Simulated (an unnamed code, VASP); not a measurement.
# Cu3N: VASP beside the unnamed code

```
Cu N
1.0
     3.80700    0.00000    0.00000
     0.00000    3.80700    0.00000
     0.00000    0.00000    3.80700
Cu N
3 1
Cartesian
  0.0000 0.0000 1.9035
  0.0000 1.9035 0.0000
  1.9035 0.0000 0.0000
  0.0000 0.0000 0.0000
```

Alike in both runs: functional LDA; k mesh 7 × 7 × 7; occupations fermi-dirac, width 0.05 eV; no spin polarisation.

|  | VASP | unnamed code |
| --- | --- | --- |
| version | VASP 6.6.1 | unnamed code |
| potentials or method | VASP PAW LDA potentials, release 64 (Cu, N) | unnamed-code PAW |
| plane-wave cutoff (eV) | 600 | 420 |
| valence electrons in the cell | 38 | 62 |
| task | single point | band structure |

```csv
,VASP,unnamed code,unnamed code less VASP
pressure (GPa),-7.9,-8.8,-0.86
```

LDA's correlation is that of Perdew and Zunger in VASP and of Perdew and Wang (1992) in the unnamed code. VASP's potentials hold 38 valence electrons a cell and the unnamed code's 62, so a difference there can come from the potentials and not from the codes.

How long it took:

- unnamed code: 6.8 s of wall time on 2 threads of an Arm Neoverse V1, started by `dft run input.yaml --threads 2 --pin off --max-ram 5632MiB --backend cpu --events-out ev --progress --plain --runs-dir out`.

Each time is that of a single run on a host shared with other jobs, which can slow it. A run may also have computed things that aren't shown. The unnamed code was a development build.
